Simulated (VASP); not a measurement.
# Ni (Im-3m) in VASP: a series of runs

Ni is run at these levels: PBE; tasks: single point.

Program: VASP 6.6.1. These are calculated values, not measurements. Logs are shortened: lines on timing, memory, paths and dates and some standing lists are left out, and cuts for length are marked.

### Step 1. The cell of the first run

It takes space group Im-3m (No. 229, cubic). The conventional cell has a = 2.794 Å, b = 2.794 Å, c = 2.794 Å, α = 90.00°, β = 90.00°, γ = 90.00°. Within 3.2 Å of Ni (site symmetry m-3m) lie 14 Ni at 2.42 to 2.79 Å.

### Step 2. Single point, PBE

Input file INCAR:

```
PREC = Accurate
ENCUT = 520
EDIFF = 1E-6
ISMEAR = -1
SIGMA = 0.06122561905347299
LREAL = F
LASPH = T
NELM = 80
ALGO = Normal
ISIF = 2
LWAVE = F
LCHARG = F
GGA = PE
NBANDS = 11
```

Input file KPOINTS:

```
Automatic mesh
0
Gamma
  55 55 55
```

Input file POSCAR:

```
Ni
1.0
   -1.3967808690      1.3967808690      1.3967808690
    1.3967808690     -1.3967808690      1.3967808690
    1.3967808690      1.3967808690     -1.3967808690
Ni
1
Direct
    0.0000000000      0.0000000000      0.0000000000
```

Potentials or basis: VASP PAW PBE potentials, release 64 (Ni).

Launch:

```bash
$ cat potpaw_PBE.64/Ni/POTCAR > POTCAR
$ mpirun -np 1 vasp_std > vasp.out
```

OUTCAR:

```text
PREC = Accurate
   ENCUT = 520
   EDIFF = 1E-6
   ISMEAR = -1
   LREAL = F
   LASPH = T
   NELM = 80
   ISIF = 2
   GGA = PE

 ion  position               nearest neighbor table
   1  0.000  0.000  0.000-

  LATTYP: Found a body centered cubic cell.
 ALAT       =     2.7935617380

  Lattice vectors:

 A1 = (  -1.3967808690,   1.3967808690,   1.3967808690)
 A2 = (   1.3967808690,  -1.3967808690,   1.3967808690)
 A3 = (   1.3967808690,   1.3967808690,  -1.3967808690)

Analysis of symmetry for initial positions (statically):
=====================================================================
 Subroutine PRICEL returns:
 Original cell was already a primitive cell.

 Routine SETGRP: Setting up the symmetry group for a
 body centered cubic supercell.

 Subroutine GETGRP returns: Found 48 space group operations
 (whereof 48 operations were pure point group operations)
 out of a pool of 48 trial point group operations.

The static configuration has the point symmetry O_h .

Analysis of symmetry for dynamics (positions and initial velocities):
=====================================================================
 Subroutine PRICEL returns:
 Original cell was already a primitive cell.

 Routine SETGRP: Setting up the symmetry group for a
 body centered cubic supercell.

 Subroutine GETGRP returns: Found 48 space group operations
 (whereof 48 operations were pure point group operations)
 out of a pool of 48 trial point group operations.

The dynamic configuration has the point symmetry O_h .

 Subroutine INISYM returns: Found 48 space group operations
 (whereof 48 operations are pure point group operations),
 and found     1 'primitive' translations

----------------------------------------------------------------------------------------

                                     Primitive cell

  volume of cell :      10.9005

  direct lattice vectors                    reciprocal lattice vectors
    -1.396780869  1.396780869  1.396780869     0.000000000  0.357965957  0.357965957
     1.396780869 -1.396780869  1.396780869     0.357965957  0.000000000  0.357965957
     1.396780869  1.396780869 -1.396780869     0.357965957  0.357965957  0.000000000

  length of vectors
     2.419295432  2.419295432  2.419295432     0.506240311  0.506240311  0.506240311

  position of ions in fractional coordinates (direct lattice)
     0.000000000  0.000000000  0.000000000

  ion indices of the primitive-cell ions
   primitive index   ion index
                 1           1

----------------------------------------------------------------------------------------

 KPOINTS: Automatic mesh

Automatic generation of k-mesh.
 Grid dimensions read from file:
 generate k-points for:   55   55   55

 Generating k-lattice:

  Cartesian coordinates                     Fractional coordinates (reciprocal lattice)
     0.000000000  0.006508472  0.006508472     0.018181818  0.000000000  0.000000000
     0.006508472  0.000000000  0.006508472     0.000000000  0.018181818  0.000000000
     0.006508472  0.006508472  0.000000000     0.000000000  0.000000000  0.018181818

  Length of vectors
     0.009204369  0.009204369  0.009204369

  Shift w.r.t. Gamma in fractional coordinates (k-lattice)
     0.000000000  0.000000000  0.000000000

 Subroutine IBZKPT returns following result:
 ===========================================

 Found   4060 irreducible k-points:

 Following reciprocal coordinates:
            Coordinates               Weight
  0.000000  0.000000  0.000000      1.000000
  0.018182  0.000000  0.000000     12.000000
  0.036364  0.000000  0.000000     12.000000
  0.054545  0.000000  0.000000     12.000000
  0.072727  0.000000  0.000000     12.000000
  0.090909  0.000000  0.000000     12.000000
[... 16 lines left out ...]
  0.400000  0.000000  0.000000     12.000000
  0.418182  0.000000  0.000000     12.000000
 [... further k-points ...]
   k-points           NKPTS =   4060   k-points in BZ     NKDIM =   4060   number of bands    NBANDS=     11
   number of dos      NEDOS =    301   number of ions     NIONS =      1
   total plane-waves  NPLWV =   5832
   dimension x,y,z NGX =    18 NGY =   18 NGZ =   18
   dimension x,y,z NGXF=    36 NGYF=   36 NGZF=   36
   ions per type =               1
   NGX,Y,Z   is equivalent  to a cutoff of  12.37, 12.37, 12.37 a.u.
   NGXF,Y,Z  is equivalent  to a cutoff of  24.74, 24.74, 24.74 a.u.
 SYSTEM =  unknown system
   PREC   = accura    normal or accurate (medium, high low for compatibility)
   ISTART =      0    job   : 0-new  1-cont  2-samecut
   ICHARG =      2    charge: 1-file 2-atom 10-const
   ISPIN  =      1    spin polarized calculation?
   LNONCOLLINEAR =      F non collinear calculations
   LSORBIT =      F    spin-orbit coupling
   LASPH  =      T    aspherical Exc in radial PAW
   ENCUT  =  520.0 eV  38.22 Ry    6.18 a.u.   4.50  4.50  4.50*2*pi/ulx,y,z
   NELM   =     80;   NELMIN=  2; NELMDL= -5     # of ELM steps
   EDIFF  = 0.1E-05   stopping-criterion for ELM
   LREAL  =      F    real-space projection
   EDIFFG = 0.1E-04   stopping-criterion for IOM
   NSW    =      0    number of steps for IOM
   IBRION =     -1    ionic relax: 0-MD 1-quasi-New 2-CG
   NFREE  =      0    steps in history (QN), initial steepest desc. (CG)
   ISIF   =      2    stress and relaxation
   ISYM   =      2    0-nonsym 1-usesym 2-fastsym
   POTIM  = 0.5000    time-step for ionic-motion
   TEBEG  =    0.0;   TEEND  =   0.0 temperature during run
   PSTRESS=    0.0 pullay stress
   NELECT =      10.0000    total number of electrons
   NUPDOWN=      -1.0000    fix difference up-down
   EMIN   =  10.00;   EMAX   =-10.00  energy-range for DOS
   EFERMI =   0.00;   METHOD = LEGACY
   ISMEAR =    -1;   SIGMA  =   0.06  broadening in eV -4-tet -1-fermi 0-gaus
   EFERMI_NEDOS =   21; number of points for ismear=-14 and -15
   IALGO  =     38    algorithm
   IMIX   =      4    mixing-type and parameters
     AMIX     =   0.40;   BMIX     =  1.00
     AMIX_MAG =   1.60;   BMIX_MAG =  1.00
  volume/ion in A,a.u.               =      10.90        73.56
  Fermi-wavevector in a.u.,A,eV,Ry     =   1.590718  3.006021 34.427965  2.530384
  Thomas-Fermi vector in A             =   2.689370
   LORBIT       =      0    0 simple, 1 ext, 2 COOP (PROOUT), +10 PAW based schemes
   GGA     = PE    functional components
   LHFCALC =     F    Hartree Fock is set to
   AEXX    =    0.0000 exact exchange contribution
   IVDW    =     0    specifies the selected vdW correction
   LEPSILON=     F    determine dielectric tensor
   LRPA    =     F    only Hartree local field effects (RPA)
 non-spin polarized calculation
  energy-cutoff  :      520.00
  volume of cell :       10.90
 maximum number of plane-waves:       321
 NGX is ok and might be reduce to    18
   NGX =  9   NGY =  9   NGZ =  9

 number of electron      10.0000000 magnetization

 number of electron       9.9999987 magnetization

 Free energy of the ion-electron system (eV)
  ---------------------------------------------------
  ext. energy  EPLUGINS =         0.00000000
  ---------------------------------------------------
  free energy    TOTEN  =        -5.37272957 eV

  energy without entropy =       -5.34719753  energy(sigma->0) =       -5.35996355

 E-fermi :   9.1429     XC(G=0): -13.2398

 val. band max:        9.1424658346   @ k =  -0.3818   0.4364   0.2727
 cond. band min:       9.1431312307   @ k =  -0.3818   0.4364   0.3091
 fundamental gap:      0.0006653961
 Fermi energy:         9.1428900745

 k-point     1 :       0.0000    0.0000    0.0000
  band No.  band energies     occupation
      1       0.3415      2.00000
      2       7.2650      2.00000
      3       7.2650      2.00000
      4       7.2650      2.00000
      5       8.5884      1.99977
      6       8.5884      1.99977
      7      35.6107      0.00000
      8      35.6107      0.00000
      9      35.6107      0.00000
     10      40.5104      0.00000
     11      40.5104      0.00000

 k-point     2 :       0.0182    0.0000    0.0000
  band No.  band energies     occupation
      1       0.3552      2.00000
      2       7.2618      2.00000
      3       7.2648      2.00000
      4       7.2713      2.00000
      5       8.5850      1.99978
      6       8.5886      1.99977
      7      35.4856      0.00000
      8      35.5874      0.00000
      9      35.5912      0.00000
     10      40.2727      0.00000
     11      40.4969      0.00000

 k-point     3 :       0.0364    0.0000    0.0000
  band No.  band energies     occupation
      1       0.3964      2.00000
      2       7.2521      2.00000
      3       7.2641      2.00000
      4       7.2902      2.00000
      5       8.5750      1.99981
      6       8.5893      1.99976
      7      35.1283      0.00000
      8      35.5137      0.00000
      9      35.5343      0.00000
     10      39.8674      0.00000
     11      40.2499      0.00000

 k-point     4 :       0.0545    0.0000    0.0000
  band No.  band energies     occupation
      1       0.4647      2.00000
      2       7.2361      2.00000
      3       7.2627      2.00000
      4       7.3216      2.00000
      5       8.5590      1.99986
      6       8.5906      1.99976
      7      34.5813      0.00000
      8      35.3805      0.00000
      9      35.4445      0.00000
     10      39.5011      0.00000
     11      39.7893      0.00000

 k-point     5 :       0.0727    0.0000    0.0000
  band No.  band energies     occupation
      1       0.5600      2.00000
      2       7.2140      2.00000
      3       7.2601      2.00000
      4       7.3651      2.00000
      5       8.5380      1.99990
      6       8.5924      1.99975
      7      33.8923      0.00000
      8      35.1780      0.00000
      9      35.3281      0.00000
     10      39.1118      0.00000
     11      39.2318      0.00000

 k-point     6 :       0.0909    0.0000    0.0000
  band No.  band energies     occupation
      1       0.6818      2.00000
      2       7.1863      2.00000
      3       7.2557      2.00000
      4       7.4205      2.00000
      5       8.5133      1.99993
      6       8.5948      1.99974
      7      33.1026      0.00000
      8      34.9028      0.00000
      9      35.1920      0.00000
     10      38.4331      0.00000
     11      38.9429      0.00000

 k-point     7 :       0.1091    0.0000    0.0000
  band No.  band energies     occupation
      1       0.8295      2.00000
      2       7.1533      2.00000
      3       7.2490      2.00000
      4       7.4873      2.00000
      5       8.4866      1.99996
      6       8.5978      1.99973
      7      32.2442      0.00000
      8      34.5619      0.00000
      9      35.0427      0.00000
     10      37.7678      0.00000
     11      38.5270      0.00000

 k-point     8 :       0.1273    0.0000    0.0000
  band No.  band energies     occupation
      1       1.0023      2.00000
      2       7.1154      2.00000
      3       7.2393      2.00000
      4       7.5649      2.00000
      5       8.4597      1.99997
      6       8.6015      1.99971
      7      31.3405      0.00000
      8      34.1703      0.00000
      9      34.8859      0.00000
     10      37.1162      0.00000
     11      38.2061      0.00000
[... 141 lines left out ...]
 k-point    19 :       0.3273    0.0000    0.0000
  band No.  band energies     occupation
      1       3.9261      2.00000
      2       6.5653      2.00000
      3       7.3364      2.00000
      4       8.4504      1.99998
      5       8.6872      1.99883
      6       8.8529      1.98260
      7      21.1565      0.00000
      8      29.7454      0.00000
      9      31.2456      0.00000
     10      33.4425      0.00000
     11      36.6399      0.00000

 k-point    20 :       0.3455    0.0000    0.0000
  band No.  band energies     occupation
      1       4.1550      2.00000
      2       6.5207      2.00000
      3       7.4846      2.00000
      4       8.4728      1.99996
      5       8.6970      1.99863
      6       8.9735      1.88174
      7      20.3285      0.00000
      8      29.4614      0.00000
      9      30.8721      0.00000
     10      33.3625      0.00000
     11      36.6110      0.00000

 k-point    21 :       0.3636    0.0000    0.0000
  band No.  band energies     occupation
      1       4.3455      2.00000
      2       6.4797      2.00000
      3       7.6814      2.00000
      4       8.4972      1.99995
      5       8.7065      1.99840
      6       9.0870      1.42703
      7      19.5339      0.00000
      8      29.2061      0.00000
      9      30.5334      0.00000
     10      33.2918      0.00000
     11      36.5920      0.00000

 k-point    22 :       0.3818    0.0000    0.0000
  band No.  band energies     occupation
      1       4.4956      2.00000
      2       6.4427      2.00000
      3       7.9212      2.00000
      4       8.5254      1.99992
      5       8.7155      1.99814
      6       9.1917      0.62134
      7      18.7793      0.00000
      8      28.9805      0.00000
      9      30.2316      0.00000
     10      33.2303      0.00000
     11      36.5806      0.00000

 k-point    23 :       0.4000    0.0000    0.0000
  band No.  band energies     occupation
      1       4.6078      2.00000
      2       6.4102      2.00000
      3       8.1834      2.00000
      4       8.5671      1.99984
      5       8.7236      1.99788
      6       9.2856      0.17727
      7      18.0734      0.00000
      8      28.7854      0.00000
      9      29.9686      0.00000
     10      33.1779      0.00000
     11      36.5752      0.00000

 k-point    24 :       0.4182    0.0000    0.0000
  band No.  band energies     occupation
      1       4.6879      2.00000
      2       6.3825      2.00000
      3       8.4006      1.99999
      4       8.6724      1.99908
      5       8.7308      1.99762
      6       9.3669      0.05023
      7      17.4285      0.00000
      8      28.6217      0.00000
      9      29.7462      0.00000
     10      33.1344      0.00000
     11      36.5738      0.00000

 [... further k-points ...]
[... 5 lines left out ...]
  --------------------------------------------------------------------------------------
  -------------------------------------------------------------------------------------
  Total       -0.0065435     -0.0065435     -0.0065435     -0.0000000     -0.0000000      0.0000000
  in kB       -0.9617745     -0.9617745     -0.9617745     -0.0000000     -0.0000000      0.0000000
  external PRESSURE =      -0.9617745 kB  Pullay stress =       0.0000000 kB

 VOLUME and BASIS-vectors are now :
 -----------------------------------------------------------------------------
  energy-cutoff  :      520.00
  volume of cell :       10.90
      direct lattice vectors                 reciprocal lattice vectors
    -1.396780869  1.396780869  1.396780869     0.000000000  0.357965957  0.357965957
     1.396780869 -1.396780869  1.396780869     0.357965957  0.000000000  0.357965957
     1.396780869  1.396780869 -1.396780869     0.357965957  0.357965957  0.000000000

 POSITION                                       TOTAL-FORCE (eV/Angst)
 -----------------------------------------------------------------------------------
      0.00000      0.00000      0.00000         0.000000     -0.000000      0.000000
 -----------------------------------------------------------------------------------
    total drift:                                0.000000      0.000000      0.000000

  FREE ENERGIE OF THE ION-ELECTRON SYSTEM (eV)
  ---------------------------------------------------
  free  energy   TOTEN  =        -5.3727295727 eV

  energy  without entropy=       -5.3471975343  energy(sigma->0) =       -5.35996355
```

Wall time 3.2 min (1 thread of Intel Xeon 6975P-C (Granite Rapids), shared host); peak memory 0.58 GiB.

Results:

* Free energy: -5.3727 eV
* Pressure: -0.1 GPa
* Band gap on the k mesh: zero (band 5 reaches 9.54 eV, above the bottom of band 6 at 8.52 eV)

Caveat: the run has no spin polarisation. Spin polarisation is off, so any magnetic state and its effect on volume and gap are missing.

### Step 3. Single point, PBE

This run uses another cell than the first one, of 11.12 Å³/atom, 1.020 times its volume.

Input file INCAR:

```
ALGO = Normal
EDIFF = 1E-6
ENCUT = 520
GGA = PE
ISIF = 2
ISMEAR = -1
LASPH = T
LCHARG = F
LREAL = F
LWAVE = F
NBANDS = 11
NELM = 80
PREC = Accurate
SIGMA = 0.06122561905347299
```

Input file KPOINTS:

```
k-points
0
Gamma
  55 55 55
```

Input file POSCAR:

```
Ni
1.0
   -1.4060313430      1.4060313430      1.4060313430
    1.4060313430     -1.4060313430      1.4060313430
    1.4060313430      1.4060313430     -1.4060313430
Ni
1
Direct
    0.0000000000      0.0000000000      0.0000000000
```

Potentials or basis: VASP PAW PBE potentials, release 64 (Ni).

Launch:

```bash
$ cat potpaw_PBE.64/Ni/POTCAR > POTCAR
$ mpirun -np 1 vasp_std > vasp.out
```

Run time: 3.2 min. Hardware: 1 thread of Intel Xeon 6975P-C (Granite Rapids), shared host; peak memory 0.58 GiB.

The run converged. Its results:

```
Free energy            : -5.3700 eV
Pressure               : -3.8 GPa
Band gap on the k mesh : zero (band 5 reaches 9.25 eV, above the bottom of band 6 at 8.26 eV)
```

Levels at points of the mesh, in eV from the Fermi level:
```csv
k point,band 3,band 4,band 5,band 6,band 7,band 8
"(0.00, 0.00, 0.00)",-1.82,-1.82,-0.54,-0.54,26.26,26.26
```

Caveat: the run has no spin polarisation. Spin polarisation is off, so any magnetic state and its effect on volume and gap are missing.
